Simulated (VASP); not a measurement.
System: SH2, in a box.

```
S H
1.0
    12.32557    0.00000    0.00000
     0.00000   12.82557    0.00000
     0.00000    0.00000   13.32557
S H
1 2
Direct
  0.52947 0.51106 0.45948
  0.51624 0.43129 0.52448
  0.46635 0.57430 0.51581
```

Base run:

| Item | Value |
| --- | --- |
| Program | VASP 6.6.1 |
| Functional | PBE |
| Dispersion | D3(BJ) |
| Potentials or basis | VASP PAW PBE potentials, release 64 (S, H_h) |
| Cutoff | 1000 eV |
| k mesh | 1 × 1 × 1 |
| Occupations | gaussian, width 0.005 eV |
| Spin | no spin polarisation |

Its results: gap between the frontier levels 5.37 eV; largest force 0.091 eV/Å.

Problem. The run is repeated on the same cell with these changes: functional from PBE to revPBE. What comes out?

Solution. Gap between the frontier levels 5.31 eV; largest force 0.083 eV/Å.

Caveats: the PAW data sets were made with another functional, which shifts forces and pressure a little (at least some runs).

Wall-clock times with 3 atoms in the input: PBE+D3(BJ) single point, 10 min; revPBE+D3(BJ) single point, 12 min. They ran on one MPI rank of AMD EPYC 7571. The times give a sense of scale, and aren't a controlled comparison. The hosts were shared with other jobs, which can slow a run.
